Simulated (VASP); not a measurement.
# Ni (P6_3/mmc) in VASP: a series of runs, part 2 of 2

VASP 6.6.1.

### Step 3. Relaxation of cell and atoms, BLYP+D3(BJ), collinear spin, ferromagnetic start

The input, INCAR:

```
PREC     = Accurate       # precision mode
ENCUT    = 600            # plane-wave cutoff, eV
EDIFF    = 1E-7           # SCF threshold, eV
ISMEAR   = -1             # smearing method
SIGMA    = 0.15           # smearing width, eV
LREAL    = F              # projectors in reciprocal space
LASPH    = T              # aspherical terms in the spheres
NELM     = 150            # most SCF steps
ALGO     = Normal         # electronic algorithm
ISIF     = 3              # what is computed and relaxed
LWAVE    = F              # write WAVECAR
LCHARG   = F              # write CHGCAR
ISPIN    = 2              # spin polarisation
MAGMOM   = 2 2            # initial moments
LORBIT   = 11             # projections on sites
LMAXMIX  = 4              # l up to which the mixer works
GGA      = B5             # functional
ALDAX    = 1.0          
AGGAX    = 1.0          
AGGAC    = 1.0          
ALDAC    = 0.0          
IVDW     = 12             # dispersion correction
VDW_S6   = 1.0          
VDW_S8   = 2.6996       
VDW_A1   = 0.4298       
VDW_A2   = 4.2359       
IBRION   = 2              # ionic algorithm
NSW      = 80             # ionic steps
EDIFFG   = -0.01          # ionic threshold
```

The input, KPOINTS:

```
Automatic mesh
0
Gamma
  15 15 8
```

The input, POSCAR:

```
Ni
1.0
    2.4480229000      0.0000000000      0.0000000000
   -1.2240114500      2.1200500200      0.0000000000
    0.0000000000      0.0000000000      4.0728075700
Ni
2
Direct
    0.3333333333      0.6666666667      0.2500000000
    0.6666666667      0.3333333333      0.7500000000
```

Potentials or basis: VASP PAW PBE potentials, release 64 (Ni).

The run is started by

```console
$ cat potpaw_PBE.64/Ni/POTCAR > POTCAR
$ mpirun -np 1 vasp_std > vasp.out
```

OUTCAR:

```text
PREC = Accurate
   ENCUT = 600
   EDIFF = 1E-7
   ISMEAR = -1
   LREAL = F
   LASPH = T
   NELM = 150
   ISIF = 3
   ISPIN = 2
   LORBIT = 11
   GGA = B5
   IVDW = 12
   IBRION = 2
   NSW = 80
   EDIFFG = -0.01
 IVDW          = 12

 ion  position               nearest neighbor table
   1  0.333  0.667  0.250-   2 2.48   2 2.48   2 2.48   2 2.48   2 2.48   2 2.48
   2  0.667  0.333  0.750-   1 2.48   1 2.48   1 2.48   1 2.48   1 2.48   1 2.48

  LATTYP: Found a hexagonal cell.
 ALAT       =     2.4480229000
 C/A-ratio  =     1.6637130192

  Lattice vectors:

 A1 = (   2.4480229000,   0.0000000000,   0.0000000000)
 A2 = (  -1.2240114500,   2.1200500200,   0.0000000000)
 A3 = (   0.0000000000,   0.0000000000,   4.0728075700)

Analysis of symmetry for initial positions (statically):
=====================================================================
 Subroutine PRICEL returns:
 Original cell was already a primitive cell.

 Routine SETGRP: Setting up the symmetry group for a
 hexagonal supercell.

 Subroutine GETGRP returns: Found 24 space group operations
 (whereof 12 operations were pure point group operations)
 out of a pool of 24 trial point group operations.

The static configuration has the point symmetry D_3d.
 The point group associated with its full space group is D_6h.

Analysis of symmetry for dynamics (positions and initial velocities):
=====================================================================
 Subroutine PRICEL returns:
 Original cell was already a primitive cell.

 Routine SETGRP: Setting up the symmetry group for a
 hexagonal supercell.

 Subroutine GETGRP returns: Found 24 space group operations
 (whereof 12 operations were pure point group operations)
 out of a pool of 24 trial point group operations.

The dynamic configuration has the point symmetry D_3d.
 The point group associated with its full space group is D_6h.

Analysis of structural, dynamic, and magnetic symmetry:
=====================================================================
 Subroutine PRICEL returns:
[... 132 lines left out ...]
  Fermi-wavevector in a.u.,A,eV,Ry     =   1.607187  3.037143 35.144518  2.583049
  Thomas-Fermi vector in A             =   2.703255
   LORBIT       =     11    0 simple, 1 ext, 2 COOP (PROOUT), +10 PAW based schemes
   GGA     = B5    functional components
   LHFCALC =     F    Hartree Fock is set to
   AEXX    =    0.0000 exact exchange contribution
   IVDW    =    12    specifies the selected vdW correction
   LEPSILON=     F    determine dielectric tensor
   LRPA    =     F    only Hartree local field effects (RPA)
 conjugate gradient relaxation of ions
 spin polarized calculation
  energy-cutoff  :      600.00
  volume of cell :       21.14
 maximum number of plane-waves:       726
 NGX is ok and might be reduce to    20

--------------------------------------- Ionic step        1  -------------------------------------------

 number of electron      20.0000004 magnetization       1.0921531

 Free energy of the ion-electron system (eV)
  ---------------------------------------------------
  ext. energy  EPLUGINS =         0.00000000
  ---------------------------------------------------
  free energy    TOTEN  =        -9.21175971 eV

  energy without entropy =       -8.95689745  energy(sigma->0) =       -9.08432858

------------------------ aborting loop because EDIFF is reached ----------------------------------------

 Edisp (eV)   -2.16628

 E8    (eV) :    -1.5861
[... 151 lines left out ...]
--------------------------------------- Ionic step        5  -------------------------------------------

 number of electron      19.9999995 magnetization       1.0966822

 Free energy of the ion-electron system (eV)
  ---------------------------------------------------
  ext. energy  EPLUGINS =         0.00000000
  ---------------------------------------------------
  free energy    TOTEN  =        -9.22023173 eV

  energy without entropy =       -8.96423954  energy(sigma->0) =       -9.09223563

 E-fermi :  10.2125     XC(G=0): -12.8161

 val. band max:       10.2114115136   @ k =   0.4000   0.2000   0.0000
 cond. band min:      10.2164569409   @ k =   0.3333   0.2000   0.0000
 fundamental gap:      0.0050454273
 Fermi energy:        10.2124701272

 spin component 1

 k-point     1 :       0.0000    0.0000    0.0000
  band No.  band energies     occupation
      1       1.1724      1.00000
      2       5.3200      1.00000
      3       7.7911      1.00000
      4       7.8842      1.00000
      5       7.8842      1.00000
      6       8.1627      1.00000
[... 435 lines left out ...]
      5       7.6364      1.00000
      6       7.8079      1.00000
[... 8 lines left out ...]
     15      21.3957      0.00000
     16      23.6687      0.00000

 [... further k-points ...]

 spin component 2

 k-point     1 :       0.0000    0.0000    0.0000
  band No.  band energies     occupation
      1       1.1736      1.00000
      2       5.6658      1.00000
      3       8.3782      1.00000
      4       8.4497      0.99999
      5       8.4497      0.99999
      6       8.7437      0.99994
[... 480 lines left out ...]
  FREE ENERGIE OF THE ION-ELECTRON SYSTEM (eV)
  ---------------------------------------------------
  free  energy   TOTEN  =       -11.3806417663 eV

  energy  without entropy=      -11.1246495755  energy(sigma->0) =      -11.25264567

 reached required accuracy - stopping structural energy minimisation

 total charge

# of ion       s       p       d       tot
------------------------------------------
    1        0.510   0.506   8.384   9.400
    2        0.510   0.506   8.384   9.400
--------------------------------------------------
tot          1.020   1.012  16.769  18.801

 magnetization (x)

# of ion       s       p       d       tot
------------------------------------------
    1       -0.004  -0.019   0.577   0.553
    2       -0.004  -0.019   0.577   0.553
--------------------------------------------------
tot         -0.009  -0.039   1.154   1.107
```

CONTCAR:

```text
Ni
   1.00000000000000
     2.4630309649599162   -0.0000000000000000    0.0000000000000000
    -1.2315154824799581    2.1330473855087457   -0.0000000000000000
     0.0000000000000000   -0.0000000000000000    4.0338660455853779
  Ni
     2
Direct
     0.3333333332999970    0.6666666667000030    0.2500000000000000
     0.6666666667000030    0.3333333332999970    0.7500000000000000

  0.00000000E+00  0.00000000E+00  0.00000000E+00
  0.00000000E+00  0.00000000E+00  0.00000000E+00
```

Wall time 3.4 min (1 thread of Intel Xeon 6975P-C (Granite Rapids), shared host); peak memory 0.22 GiB.

What came out:

```
Free energy                                           : -11.3806 eV
Relaxed volume                                        : 10.60 Å³/atom
Relaxed cell                                          : a = 2.463 Å, b = 2.463 Å, c = 4.034 Å, α = 90.00°, β = 90.00°, γ = 120.00°
Space group after relaxing (to 0.1 Å)                 : P6_3/mmc (No. 194)
Energy gained by relaxing                             : 1.3 meV/atom
Ionic steps                                           : 5
Pressure after relaxing                               : 0.0 GPa
Net moment                                            : 1.10 μB per cell
Site moments                                          : Ni +0.55 μB
Valence electrons inside the program's atomic spheres : Ni 9.40
Dispersion energy per atom                            : -1.080 eV
```

The path:
| step | energy change (eV) | largest force (eV/Å) | pressure (GPa) | volume (Å³) |
| --- | --- | --- | --- | --- |
| 1 | 0.0000 | 0.0000 | 0.57 | 21.14 |
| 2 | -0.0024 | 0.0000 | -0.60 | 21.25 |
| 3 | -0.0024 | 0.0000 | -0.73 | 21.27 |
| 4 | -0.0025 | 0.0000 | 0.54 | 21.13 |
| 5 | -0.0026 | 0.0000 | -0.03 | 21.19 |

Final structure:
```
CELL_PARAMETERS angstrom
2.46303 0.00000 0.00000
-1.23152 2.13305 0.00000
0.00000 0.00000 4.03387
ATOMIC_POSITIONS crystal
Ni 0.33333 0.66667 0.25000
Ni 0.66667 0.33333 0.75000
```

Caveat: the dispersion term is far too large for a dense solid, which distorts pressure and volume; the PAW data sets were made with another functional, which shifts forces and pressure a little.
